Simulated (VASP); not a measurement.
# Sb (Fd-3m) in VASP: electric field gradients with PBEsol

Aim: the electric field gradients of Sb with PBEsol.

All numbers are computed with VASP 6.6.1; they aren't measurements. Logs are shortened: lines on timing, memory, paths and dates and some standing lists are left out, and cuts for length are marked.

## (1) The cell of the first run

It takes space group Fd-3m (No. 227, cubic). The conventional cell has a = 6.989 Å, b = 6.989 Å, c = 6.989 Å, α = 90.00°, β = 90.00°, γ = 90.00°. Sb (site symmetry -43m) has 4 Sb at 3.03 Å within 4.0 Å.

This isn't the form of Sb at room conditions, which is rhombohedral.

## (2) Electric field gradients, PBEsol

File INCAR:

```
SYSTEM = Sb
ALGO = Normal
EDIFF = 1E-8
ENCUT = 520
GGA = PS
ISIF = 2
ISMEAR = -1
ISYM = 0
LASPH = .TRUE.
LCHARG = .FALSE.
LEFG = .TRUE.
LREAL = .FALSE.
LWAVE = .FALSE.
NBANDS = 12
NELM = 100
PREC = Accurate
SIGMA = 0.05
```

File KPOINTS:

```
Automatic mesh
0
Gamma
  10 10 10
  0.5 0.5 0.5
```

File POSCAR:

```
Sb
1.0
    0.0000000000      3.4945307669      3.4945307669
    3.4945307669      0.0000000000      3.4945307669
    3.4945307669      3.4945307669      0.0000000000
Sb
2
Direct
    0.0000000000      0.0000000000      0.0000000000
    0.2500000000      0.2500000000      0.2500000000
```

Potentials or basis: VASP PAW PBE potentials, release 64 (Sb).

The run is started by

```
> cat potpaw_PBE.64/Sb/POTCAR > POTCAR
> mpirun -np 1 vasp_std > vasp.out
```

OUTCAR:

```text
SYSTEM = Sb
   EDIFF = 1E-8
   ENCUT = 520
   GGA = PS
   ISIF = 2
   ISMEAR = -1
   ISYM = 0
   LASPH = .TRUE.
   LREAL = .FALSE.
   NELM = 100
   PREC = Accurate

 ion  position               nearest neighbor table
   1  0.000  0.000  0.000-   2 3.03   2 3.03   2 3.03   2 3.03
   2  0.250  0.250  0.250-   1 3.03   1 3.03   1 3.03   1 3.03

IMPORTANT INFORMATION: All symmetrisations will be switched off!
NOSYMM: (Re-)initialisation of all symmetry stuff for point group C_1.

----------------------------------------------------------------------------------------

                                     Primitive cell

  volume of cell :      85.3486

  direct lattice vectors                    reciprocal lattice vectors
     0.000000000  3.494530767  3.494530767    -0.143080726  0.143080726  0.143080726
     3.494530767  0.000000000  3.494530767     0.143080726 -0.143080726  0.143080726
     3.494530767  3.494530767  0.000000000     0.143080726  0.143080726 -0.143080726

  length of vectors
     4.942012805  4.942012805  4.942012805     0.247823087  0.247823087  0.247823087

  position of ions in fractional coordinates (direct lattice)
     0.000000000  0.000000000  0.000000000
     0.250000000  0.250000000  0.250000000

  ion indices of the primitive-cell ions
   primitive index   ion index
                 1           1
                 2           2

----------------------------------------------------------------------------------------

 KPOINTS: Automatic mesh

Automatic generation of k-mesh.
 Grid dimensions read from file:
 generate k-points for:   10   10   10

 Generating k-lattice:

  Cartesian coordinates                     Fractional coordinates (reciprocal lattice)
    -0.014308073  0.014308073  0.014308073     0.100000000  0.000000000  0.000000000
     0.014308073 -0.014308073  0.014308073     0.000000000  0.100000000  0.000000000
     0.014308073  0.014308073 -0.014308073     0.000000000  0.000000000  0.100000000

  Length of vectors
     0.024782309  0.024782309  0.024782309

  Shift w.r.t. Gamma in fractional coordinates (k-lattice)
     0.500000000  0.500000000  0.500000000

 Subroutine IBZKPT returns following result:
 ===========================================

 Found   2000 irreducible k-points:

 Following reciprocal coordinates:
            Coordinates               Weight
  0.050000  0.050000  0.050000      2.000000
  0.050000  0.000000  0.000000      2.000000
  0.000000  0.000000 -0.050000      2.000000
  0.000000  0.050000  0.000000      2.000000
  0.150000  0.050000  0.050000      2.000000
  0.050000  0.150000  0.050000      2.000000
[... 16 lines left out ...]
  0.000000  0.200000 -0.050000      2.000000
  0.200000  0.000000 -0.050000      2.000000
 [... further k-points ...]
   k-points           NKPTS =   2000   k-points in BZ     NKDIM =   2000   number of bands    NBANDS=     12
   number of dos      NEDOS =    301   number of ions     NIONS =      2
   total plane-waves  NPLWV =  64000
   dimension x,y,z NGX =    40 NGY =   40 NGZ =   40
   dimension x,y,z NGXF=    80 NGYF=   80 NGZF=   80
   ions per type =               2
   NGX,Y,Z   is equivalent  to a cutoff of  13.46, 13.46, 13.46 a.u.
   NGXF,Y,Z  is equivalent  to a cutoff of  26.91, 26.91, 26.91 a.u.
 SYSTEM =  Sb
   PREC   = accura    normal or accurate (medium, high low for compatibility)
   ISTART =      0    job   : 0-new  1-cont  2-samecut
   ICHARG =      2    charge: 1-file 2-atom 10-const
   ISPIN  =      1    spin polarized calculation?
   LNONCOLLINEAR =      F non collinear calculations
   LSORBIT =      F    spin-orbit coupling
   LASPH  =      T    aspherical Exc in radial PAW
   ENCUT  =  520.0 eV  38.22 Ry    6.18 a.u.   9.19  9.19  9.19*2*pi/ulx,y,z
   NELM   =    100;   NELMIN=  2; NELMDL= -5     # of ELM steps
   EDIFF  = 0.1E-07   stopping-criterion for ELM
   LREAL  =      F    real-space projection
   EDIFFG = 0.1E-06   stopping-criterion for IOM
   NSW    =      0    number of steps for IOM
   IBRION =     -1    ionic relax: 0-MD 1-quasi-New 2-CG
   NFREE  =      0    steps in history (QN), initial steepest desc. (CG)
   ISIF   =      2    stress and relaxation
   ISYM   =      0    0-nonsym 1-usesym 2-fastsym
   POTIM  = 0.5000    time-step for ionic-motion
   TEBEG  =    0.0;   TEEND  =   0.0 temperature during run
   PSTRESS=    0.0 pullay stress
   NELECT =      10.0000    total number of electrons
   NUPDOWN=      -1.0000    fix difference up-down
   EMIN   =  10.00;   EMAX   =-10.00  energy-range for DOS
   EFERMI =   0.00;   METHOD = LEGACY
   ISMEAR =    -1;   SIGMA  =   0.05  broadening in eV -4-tet -1-fermi 0-gaus
   EFERMI_NEDOS =   21; number of points for ismear=-14 and -15
   IALGO  =     38    algorithm
   IMIX   =      4    mixing-type and parameters
     AMIX     =   0.40;   BMIX     =  1.00
     AMIX_MAG =   1.60;   BMIX_MAG =  1.00
  volume/ion in A,a.u.               =      42.67       287.98
  Fermi-wavevector in a.u.,A,eV,Ry     =   0.801080  1.513822  8.731258  0.641729
  Thomas-Fermi vector in A             =   1.908499
   LORBIT       =      0    0 simple, 1 ext, 2 COOP (PROOUT), +10 PAW based schemes
   GGA     = PS    functional components
   LHFCALC =     F    Hartree Fock is set to
   AEXX    =    0.0000 exact exchange contribution
   IVDW    =     0    specifies the selected vdW correction
   LEPSILON=     F    determine dielectric tensor
   LRPA    =     F    only Hartree local field effects (RPA)
 non-spin polarized calculation
  energy-cutoff  :      520.00
  volume of cell :       85.35
 maximum number of plane-waves:      2313
 NGX is ok and might be reduce to    40
   NGX = 19   NGY = 19   NGZ = 19

 number of electron      10.0000000 magnetization

 number of electron       9.9999999 magnetization

 Free energy of the ion-electron system (eV)
  ---------------------------------------------------
  ext. energy  EPLUGINS =         0.00000000
  ---------------------------------------------------
  free energy    TOTEN  =        -8.31401625 eV

  energy without entropy =       -8.30473493  energy(sigma->0) =       -8.30937559

 E-fermi :   3.6779     XC(G=0):  -8.0279

 val. band max:        3.6595050112   @ k =  -0.4500   0.3500   0.1500
 cond. band min:       3.6784931185   @ k =  -0.1500  -0.3500   0.3500
 fundamental gap:      0.0189881073
 Fermi energy:         3.6778625704

 k-point     1 :       0.0500    0.0500    0.0500
  band No.  band energies     occupation
      1      -7.6991      2.00000
      2      -1.7568      2.00000
      3       1.9492      2.00000
      4       1.9492      2.00000
      5       1.9840      2.00000
      6       4.2882      0.00001
      7       4.2907      0.00001
      8       4.2907      0.00001
      9       7.6265      0.00000
     10       9.9541      0.00000
     11       9.9541      0.00000
     12      11.1031      0.00000

 k-point     2 :       0.0500    0.0000    0.0000
  band No.  band energies     occupation
      1      -7.6991      2.00000
      2      -1.7568      2.00000
      3       1.9492      2.00000
      4       1.9492      2.00000
      5       1.9840      2.00000
      6       4.2882      0.00001
      7       4.2907      0.00001
      8       4.2907      0.00001
      9       7.6265      0.00000
     10       9.9541      0.00000
     11       9.9541      0.00000
     12      11.1031      0.00000

 k-point     3 :       0.0000    0.0000   -0.0500
  band No.  band energies     occupation
      1      -7.6991      2.00000
      2      -1.7568      2.00000
      3       1.9492      2.00000
      4       1.9492      2.00000
      5       1.9840      2.00000
      6       4.2882      0.00001
      7       4.2907      0.00001
      8       4.2907      0.00001
      9       7.6265      0.00000
     10       9.9541      0.00000
     11       9.9541      0.00000
     12      11.1031      0.00000
[... 286 lines left out ...]
 k-point    23 :       0.0000    0.2000   -0.0500
  band No.  band energies     occupation
      1      -7.3920      2.00000
      2      -2.7970      2.00000
      3       1.3435      2.00000
      4       1.6658      2.00000
      5       2.0471      2.00000
      6       4.7168      0.00000
      7       4.8010      0.00000
      8       5.2970      0.00000
      9       8.7733      0.00000
     10       9.1945      0.00000
     11       9.5828      0.00000
     12      10.7940      0.00000

 k-point    24 :       0.2000    0.0000   -0.0500
  band No.  band energies     occupation
      1      -7.3920      2.00000
      2      -2.7970      2.00000
      3       1.3435      2.00000
      4       1.6658      2.00000
      5       2.0471      2.00000
      6       4.7168      0.00000
      7       4.8010      0.00000
      8       5.2970      0.00000
      9       8.7733      0.00000
     10       9.1945      0.00000
     11       9.5828      0.00000
     12      10.7940      0.00000

 [... further k-points ...]

------------------------ aborting loop because EDIFF is reached ----------------------------------------

  FORCE on cell =-STRESS in cart. coord.  units (eV):
  Direction    XX          YY          ZZ          XY          YZ          ZX
  --------------------------------------------------------------------------------------
  -------------------------------------------------------------------------------------
  Total       -0.8296193     -0.8296193     -0.8296193     -0.0000003     -0.0000007     -0.0000004
  in kB      -15.5737374    -15.5737375    -15.5737374     -0.0000063     -0.0000137     -0.0000080
  external PRESSURE =     -15.5737374 kB  Pullay stress =       0.0000000 kB

 VOLUME and BASIS-vectors are now :
 -----------------------------------------------------------------------------
  energy-cutoff  :      520.00
  volume of cell :       85.35
      direct lattice vectors                 reciprocal lattice vectors
     0.000000000  3.494530767  3.494530767    -0.143080726  0.143080726  0.143080726
     3.494530767  0.000000000  3.494530767     0.143080726 -0.143080726  0.143080726
     3.494530767  3.494530767  0.000000000     0.143080726  0.143080726 -0.143080726

 POSITION                                       TOTAL-FORCE (eV/Angst)
 -----------------------------------------------------------------------------------
      0.00000      0.00000      0.00000         0.000000      0.000000      0.000000
      1.74727      1.74727      1.74727        -0.000000     -0.000000     -0.000000
 -----------------------------------------------------------------------------------
    total drift:                                0.000000     -0.000000     -0.000000

  FREE ENERGIE OF THE ION-ELECTRON SYSTEM (eV)
  ---------------------------------------------------
  free  energy   TOTEN  =        -8.3140162472 eV

  energy  without entropy=       -8.3047349305  energy(sigma->0) =       -8.30937559

 Electric field gradients (V/A^2)
---------------------------------------------------------------------
 ion       V_xx      V_yy      V_zz      V_xy      V_xz      V_yz
---------------------------------------------------------------------
   1      -0.000     0.000    -0.000    -0.000    -0.000    -0.000
   2      -0.000     0.000     0.000    -0.000    -0.000    -0.000
---------------------------------------------------------------------

 Electric field gradients after diagonalization (V/A^2)
 (convention: |V_zz| > |V_xx| > |V_yy|)
----------------------------------------------------------------------
 ion       V_xx      V_yy      V_zz     asymmetry (V_yy - V_xx)/ V_zz
----------------------------------------------------------------------
   1       0.000     0.000    -0.000       0.124
   2       0.000     0.000    -0.000       0.127
----------------------------------------------------------------------

           NMR quadrupolar parameters

 Cq : quadrupolar parameter    Cq=e*Q*V_zz/h
 eta: asymmetry parameters     (V_yy - V_xx)/ V_zz
 Q  : nuclear electric quadrupole moment in mb (millibarn)
----------------------------------------------------------------------
 ion       Cq(MHz)       eta       Q (mb)
----------------------------------------------------------------------
   1      -0.000       0.124       1.000
   2      -0.000       0.127       1.000
----------------------------------------------------------------------
```

Run time: 19 min. Hardware: 1 thread of Intel Xeon Platinum 8488C (Sapphire Rapids), shared host; peak memory 1.7 GiB.

What came out:

| Item | Value |
| --- | --- |
| Free energy | -8.3140 eV |
| Pressure | -1.6 GPa |
| Band gap on the k mesh | zero (bands 5 and 6 overlap by 0.85 eV) |
| Largest electric field gradient by atom | zero within the noise of the run |

Caveat: the PAW data sets were made with another functional, which shifts forces and pressure a little; spin-orbit coupling is left out, which moves the levels of the heavy elements.
